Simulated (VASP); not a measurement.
# NbH2 (R-3m) in VASP: notebook

The runs below take NbH2 through single point, with PBEsol.

Program: VASP 6.6.1. These are calculated values, not measurements. Logs are shortened: lines on timing, memory, paths and dates and some standing lists are left out, and cuts for length are marked.

**1. The cell of the first run**

The structure is trigonal, space group R-3m (No. 166). The conventional cell has a = 3.068 Å, b = 3.068 Å, c = 8.484 Å, α = 90.00°, β = 90.00°, γ = 120.00°. Within 2.5 Å of Nb (site symmetry -3m) lie 8 H at 1.91 to 2.12 Å. Within 2.5 Å of H (site symmetry 3m) lie 4 Nb at 1.91 to 2.12 Å and 6 H at 2.27 Å.

**2. Single point, PBEsol (7.68 Å³/atom)**

Input file INCAR:

```
ALGO = Fast
EDIFF = 1E-6
ENCUT = 520
GGA = PS
ISIF = 2
ISMEAR = 0
LASPH = True
LCHARG = True
LELF = True
LREAL = False
LVHAR = True
LWAVE = False
NBANDS = 14
NELM = 100
PREC = Accurate
SIGMA = 0.15
```

Input file KPOINTS:

```
k-points
0
Gamma
  16 16 16
```

Input file POSCAR:

```
NbH2
1.0
    0.1865520997      2.3557625613      2.3557625613
    2.3557625613      0.1865520997      2.3557625613
    2.3557625613      2.3557625613      0.1865520997
Nb H
1 2
Direct
    0.0000000000      0.0000000000      0.0000000000
    0.2500000000      0.2500000000      0.2500000000
    0.7500000000      0.7500000000      0.7500000000
```

Potentials or basis: VASP PAW PBE potentials, release 64 (Nb_sv, H).

Started as:

```sh
cat potpaw_PBE.64/Nb_sv/POTCAR potpaw_PBE.64/H/POTCAR > POTCAR
mpirun -np 1 vasp_std > vasp.out
```

OUTCAR:

```text
EDIFF = 1E-6
   ENCUT = 520
   GGA = PS
   ISIF = 2
   ISMEAR = 0
   LASPH = True
   LREAL = False
   NELM = 100
   PREC = Accurate

 ion  position               nearest neighbor table
   1  0.000  0.000  0.000-   3 1.91   3 1.91   3 1.91   2 1.91   2 1.91   2 1.91
   2  0.250  0.250  0.250-   1 1.91   1 1.91   1 1.91
   3  0.750  0.750  0.750-   1 1.91   1 1.91   1 1.91

  LATTYP: Found a trigonal (rhomboedric) cell.
 ALAT       =     3.3367703212
 COS(alpha) =     0.5773793122

  Lattice vectors:

 A1 = (   0.1865520997,   2.3557625613,   2.3557625613)
 A2 = (   2.3557625613,   0.1865520997,   2.3557625613)
 A3 = (   2.3557625613,   2.3557625613,   0.1865520997)

Analysis of symmetry for initial positions (statically):
=====================================================================
 Subroutine PRICEL returns:
 Original cell was already a primitive cell.

 Routine SETGRP: Setting up the symmetry group for a
 trigonal (rhombohedral) supercell.

 Subroutine GETGRP returns: Found 12 space group operations
 (whereof 12 operations were pure point group operations)
 out of a pool of 12 trial point group operations.

The static configuration has the point symmetry D_3d.

Analysis of symmetry for dynamics (positions and initial velocities):
=====================================================================
 Subroutine PRICEL returns:
 Original cell was already a primitive cell.

 Routine SETGRP: Setting up the symmetry group for a
 trigonal (rhombohedral) supercell.

 Subroutine GETGRP returns: Found 12 space group operations
 (whereof 12 operations were pure point group operations)
 out of a pool of 12 trial point group operations.

The dynamic configuration has the point symmetry D_3d.

 Subroutine INISYM returns: Found 12 space group operations
 (whereof 12 operations are pure point group operations),
 and found     1 'primitive' translations

----------------------------------------------------------------------------------------

                                     Primitive cell

  volume of cell :      23.0478

  direct lattice vectors                    reciprocal lattice vectors
     0.186552100  2.355762561  2.355762561    -0.239277567  0.221719657  0.221719657
     2.355762561  0.186552100  2.355762561     0.221719657 -0.239277567  0.221719657
     2.355762561  2.355762561  0.186552100     0.221719657  0.221719657 -0.239277567

  length of vectors
     3.336770321  3.336770321  3.336770321     0.394427390  0.394427390  0.394427390

  position of ions in fractional coordinates (direct lattice)
     0.000000000  0.000000000  0.000000000
     0.250000000  0.250000000  0.250000000
     0.750000000  0.750000000  0.750000000

  ion indices of the primitive-cell ions
   primitive index   ion index
                 1           1
                 2           2
                 3           3

----------------------------------------------------------------------------------------

 KPOINTS: k-points

Automatic generation of k-mesh.
 Grid dimensions read from file:
 generate k-points for:   16   16   16

 Generating k-lattice:

  Cartesian coordinates                     Fractional coordinates (reciprocal lattice)
    -0.014954848  0.013857479  0.013857479     0.062500000  0.000000000  0.000000000
     0.013857479 -0.014954848  0.013857479     0.000000000  0.062500000  0.000000000
     0.013857479  0.013857479 -0.014954848     0.000000000  0.000000000  0.062500000

  Length of vectors
     0.024651712  0.024651712  0.024651712

  Shift w.r.t. Gamma in fractional coordinates (k-lattice)
     0.000000000  0.000000000  0.000000000

 Subroutine IBZKPT returns following result:
 ===========================================

 Found    417 irreducible k-points:

 Following reciprocal coordinates:
            Coordinates               Weight
  0.000000  0.000000  0.000000      1.000000
  0.062500 -0.000000 -0.000000      6.000000
  0.125000 -0.000000 -0.000000      6.000000
  0.187500  0.000000 -0.000000      6.000000
  0.250000 -0.000000 -0.000000      6.000000
  0.312500 -0.000000 -0.000000      6.000000
[... 16 lines left out ...]
 -0.125000  0.062500  0.000000     12.000000
 -0.062500  0.062500  0.000000      6.000000
 [... further k-points ...]
   k-points           NKPTS =    417   k-points in BZ     NKDIM =    417   number of bands    NBANDS=     14
   number of dos      NEDOS =    301   number of ions     NIONS =      3
   total plane-waves  NPLWV =  21952
   dimension x,y,z NGX =    28 NGY =   28 NGZ =   28
   dimension x,y,z NGXF=    56 NGYF=   56 NGZF=   56
   ions per type =               1   2
   NGX,Y,Z   is equivalent  to a cutoff of  13.95, 13.95, 13.95 a.u.
   NGXF,Y,Z  is equivalent  to a cutoff of  27.90, 27.90, 27.90 a.u.
 SYSTEM =  unknown system
   PREC   = accura    normal or accurate (medium, high low for compatibility)
   ISTART =      0    job   : 0-new  1-cont  2-samecut
   ICHARG =      2    charge: 1-file 2-atom 10-const
   ISPIN  =      1    spin polarized calculation?
   LNONCOLLINEAR =      F non collinear calculations
   LSORBIT =      F    spin-orbit coupling
   LASPH  =      T    aspherical Exc in radial PAW
   ENCUT  =  520.0 eV  38.22 Ry    6.18 a.u.   6.20  6.20  6.20*2*pi/ulx,y,z
   NELM   =    100;   NELMIN=  2; NELMDL= -5     # of ELM steps
   EDIFF  = 0.1E-05   stopping-criterion for ELM
   LREAL  =      F    real-space projection
   EDIFFG = 0.1E-04   stopping-criterion for IOM
   NSW    =      0    number of steps for IOM
   IBRION =     -1    ionic relax: 0-MD 1-quasi-New 2-CG
   NFREE  =      0    steps in history (QN), initial steepest desc. (CG)
   ISIF   =      2    stress and relaxation
   ISYM   =      2    0-nonsym 1-usesym 2-fastsym
   POTIM  = 0.5000    time-step for ionic-motion
   TEBEG  =    0.0;   TEEND  =   0.0 temperature during run
   PSTRESS=    0.0 pullay stress
   NELECT =      15.0000    total number of electrons
   NUPDOWN=      -1.0000    fix difference up-down
   EMIN   =  10.00;   EMAX   =-10.00  energy-range for DOS
   EFERMI =   0.00;   METHOD = LEGACY
   ISMEAR =     0;   SIGMA  =   0.15  broadening in eV -4-tet -1-fermi 0-gaus
   EFERMI_NEDOS =   21; number of points for ismear=-14 and -15
   IALGO  =     68    algorithm
   IMIX   =      4    mixing-type and parameters
     AMIX     =   0.40;   BMIX     =  1.00
     AMIX_MAG =   1.60;   BMIX_MAG =  1.00
  volume/ion in A,a.u.               =       7.68        51.84
  Fermi-wavevector in a.u.,A,eV,Ry     =   1.418716  2.680985 27.385210  2.012756
  Thomas-Fermi vector in A             =   2.539813
   LORBIT       =      0    0 simple, 1 ext, 2 COOP (PROOUT), +10 PAW based schemes
   GGA     = PS    functional components
   LHFCALC =     F    Hartree Fock is set to
   AEXX    =    0.0000 exact exchange contribution
   IVDW    =     0    specifies the selected vdW correction
   LEPSILON=     F    determine dielectric tensor
   LRPA    =     F    only Hartree local field effects (RPA)
 non-spin polarized calculation
 RMM-DIIS sequential band-by-band and
 Gauss-broadening in eV      SIGMA  =   0.15
  energy-cutoff  :      520.00
  volume of cell :       23.05
 maximum number of plane-waves:       640
 NGX is ok and might be reduce to    28

 number of electron      15.0000000 magnetization

 Free energy of the ion-electron system (eV)
  ---------------------------------------------------
  ext. energy  EPLUGINS =         0.00000000
  ---------------------------------------------------
  free energy    TOTEN  =       -18.31708828 eV

  energy without entropy =      -18.30521229  energy(sigma->0) =      -18.31115028

 E-fermi :  10.2076     XC(G=0): -12.2966

 val. band max:       10.2014630240   @ k =   0.3125   0.2500  -0.0000
 cond. band min:      10.2079920509   @ k =   0.5000   0.3125   0.3125
 fundamental gap:      0.0065290269
 Fermi energy:        10.2075806021

 k-point     1 :       0.0000    0.0000    0.0000
  band No.  band energies     occupation
      1     -45.0686      2.00000
      2     -21.0029      2.00000
      3     -20.7351      2.00000
      4     -20.7351      2.00000
      5      -0.6069      2.00000
      6       7.9112      2.00000
      7       9.0724      2.00000
      8       9.1621      2.00000
      9       9.1621      2.00000
     10      11.6849      0.00000
     11      11.6849      0.00000
     12      22.3555      0.00000
     13      22.9094      0.00000
     14      24.5188      0.00000

 k-point     2 :       0.0625   -0.0000   -0.0000
  band No.  band energies     occupation
      1     -45.0639      2.00000
      2     -21.0050      2.00000
      3     -20.7717      2.00000
      4     -20.7414      2.00000
      5      -0.4853      2.00000
      6       7.6507      2.00000
      7       8.1549      2.00000
      8       9.2495      2.00000
      9      10.4411      0.02768
     10      11.6260      0.00000
     11      11.6956      0.00000
     12      21.7713      0.00000
     13      22.7607      0.00000
     14      24.7250      0.00000

 k-point     3 :       0.1250   -0.0000   -0.0000
  band No.  band energies     occupation
      1     -45.0505      2.00000
      2     -21.0133      2.00000
      3     -20.8724      2.00000
      4     -20.7594      2.00000
      5      -0.1379      2.00000
      6       6.6010      2.00000
      7       8.2387      2.00000
      8       9.4903      2.00000
      9      11.0399      0.00000
     10      11.4872      0.00000
     11      12.4150      0.00000
     12      20.4840      0.00000
     13      23.4754      0.00000
     14      25.3024      0.00000
[... 324 lines left out ...]
 k-point    23 :      -0.1250    0.0625    0.0000
  band No.  band energies     occupation
      1     -45.0393      2.00000
      2     -21.0080      2.00000
      3     -20.9561      2.00000
      4     -20.7830      2.00000
      5       0.1407      2.00000
      6       6.0447      2.00000
      7       8.3593      2.00000
      8       9.6805      2.00000
      9      10.7826      0.00000
     10      11.5419      0.00000
     11      13.2344      0.00000
     12      19.9863      0.00000
     13      23.7818      0.00000
     14      25.5842      0.00000

 k-point    24 :      -0.0625    0.0625    0.0000
  band No.  band energies     occupation
      1     -45.0556      2.00000
      2     -21.0020      2.00000
      3     -20.8376      2.00000
      4     -20.7566      2.00000
      5      -0.2769      2.00000
      6       6.9894      2.00000
      7       8.1154      2.00000
      8       9.4088      2.00000
      9      10.9187      0.00000
     10      11.6132      0.00000
     11      12.0172      0.00000
     12      21.0115      0.00000
     13      23.0422      0.00000
     14      24.9579      0.00000

 [... further k-points ...]
[... 5 lines left out ...]
  --------------------------------------------------------------------------------------
  -------------------------------------------------------------------------------------
  Total        0.4648723      0.4648723      0.4648723     -1.4819309     -1.4819309     -1.4819309
  in kB       32.3158217     32.3158217     32.3158217   -103.0171487   -103.0171487   -103.0171487
  external PRESSURE =      32.3158217 kB  Pullay stress =       0.0000000 kB

 VOLUME and BASIS-vectors are now :
 -----------------------------------------------------------------------------
  energy-cutoff  :      520.00
  volume of cell :       23.05
      direct lattice vectors                 reciprocal lattice vectors
     0.186552100  2.355762561  2.355762561    -0.239277567  0.221719657  0.221719657
     2.355762561  0.186552100  2.355762561     0.221719657 -0.239277567  0.221719657
     2.355762561  2.355762561  0.186552100     0.221719657  0.221719657 -0.239277567

 POSITION                                       TOTAL-FORCE (eV/Angst)
 -----------------------------------------------------------------------------------
      0.00000      0.00000      0.00000        -0.000000     -0.000000      0.000000
      1.22452      1.22452      1.22452        -0.315619     -0.315619     -0.315619
      3.67356      3.67356      3.67356         0.315619      0.315619      0.315619
 -----------------------------------------------------------------------------------
    total drift:                               -0.000000     -0.000000      0.000000

  FREE ENERGIE OF THE ION-ELECTRON SYSTEM (eV)
  ---------------------------------------------------
  free  energy   TOTEN  =       -18.3170882763 eV

  energy  without entropy=      -18.3052122862  energy(sigma->0) =      -18.31115028
```

Run time: 5.7 min. Hardware: 1 thread of Oxide Virtual Turin-like, shared host; peak memory 0.23 GiB.

What came out:

```
Free energy            : -18.3171 eV
Pressure               : 3.2 GPa
Largest force          : 0.547 eV/Å
Band gap on the k mesh : zero (an odd number of electrons rules out a gap without spin polarisation)
```

Forces in eV/Å, atoms in the order of the input:
```
Nb   0.000  0.000  0.000
H   -0.316 -0.316 -0.316
H    0.316  0.316  0.316
```

Levels at points of the mesh, in eV from the Fermi level:
```csv
k point,band 6,band 7,band 8,band 9,band 10,band 11
"(0.00, 0.00, 0.00)",-2.30,-1.14,-1.05,-1.05,1.48,1.48
"(0.50, 0.00, 0.00)",-4.58,-2.00,-0.62,2.05,3.42,4.94
"(0.50, 0.50, 0.00)",-4.89,-4.49,2.45,2.88,3.54,6.39
"(0.50, 0.50, 0.50)",-5.62,-1.02,-1.02,2.56,2.56,5.22
```

Caveat: the cell stands under pressure; the PAW data sets were made with another functional, which shifts forces and pressure a little; an odd number of electrons without spin polarisation forces a metal; a magnetic or distorted state may lie lower.

**3. Single point, PBEsol (7.68 Å³/atom)**

Input file INCAR:

```
SYSTEM = NbH2
PREC = Accurate ; ENCUT = 520
EDIFF = 1E-6 ; ISMEAR = 0
SIGMA = 0.15 ; LREAL = .FALSE.
LASPH = .TRUE. ; NELM = 60
ALGO = Fast ; ISIF = 2
LWAVE = .FALSE. ; LCHARG = .FALSE.
GGA = PS ; NBANDS = 14
```

Input file KPOINTS:

```
regular mesh
0
G
  16 16 16
  0 0 0
```

Input file POSCAR:

```
NbH2
1.0
   -0.1792224572      2.1727782935      2.1727782935
    2.1727782935     -0.1792224572      2.1727782935
    2.1727782935      2.1727782935     -0.1792224572
Nb H
1 2
Direct
    0.0000000000      0.0000000000      0.0000000000
    0.2500000000      0.2500000000      0.2500000000
    0.7500000000      0.7500000000      0.7500000000
```

Potentials or basis: VASP PAW PBE potentials, release 64 (Nb_sv, H).

Started as:

```sh
cat potpaw_PBE.64/Nb_sv/POTCAR potpaw_PBE.64/H/POTCAR > POTCAR
mpirun -np 1 vasp_std > vasp.out
```

Run time: 3.5 min. Hardware: 1 thread of Oxide Virtual Turin-like, shared host; peak memory 0.21 GiB.

Results (log left out):

- Free energy: -18.2819 eV
- Pressure: 3.4 GPa
- Largest force: 1.015 eV/Å
- Band gap on the k mesh: zero (an odd number of electrons rules out a gap without spin polarisation)

Forces in eV/Å, atoms in the order of the input:
```
Nb   0.000  0.000  0.000
H    0.586  0.586  0.586
H   -0.586 -0.586 -0.586
```

Stress tensor (GPa, compression positive):
```
 3.37 13.17 13.17
13.17  3.37 13.17
13.17 13.17  3.37
```

Levels at points of the mesh, in eV from the Fermi level:
```tsv
k point	band 4	band 5	band 6	band 7	band 8	band 9	band 10	band 11	band 12	band 13
(0.00, 0.00, 0.00)	-30.94	-10.81	-1.95	-1.95	-1.08	-0.49	1.47	1.47	12.80	12.85
(0.50, 0.00, 0.00)	-31.05	-8.50	-5.10	-1.86	-0.36	2.18	2.73	5.39	6.22	11.83
(0.50, 0.50, 0.00)	-31.18	-7.74	-4.87	-4.48	2.52	2.71	3.59	6.29	8.42	8.80
(0.50, 0.50, 0.50)	-31.26	-8.67	-3.99	-1.59	-1.59	3.21	3.21	4.54	7.39	11.64
```

Caveat: the cell stands under pressure; the PAW data sets were made with another functional, which shifts forces and pressure a little; an odd number of electrons without spin polarisation forces a metal; a magnetic or distorted state may lie lower.
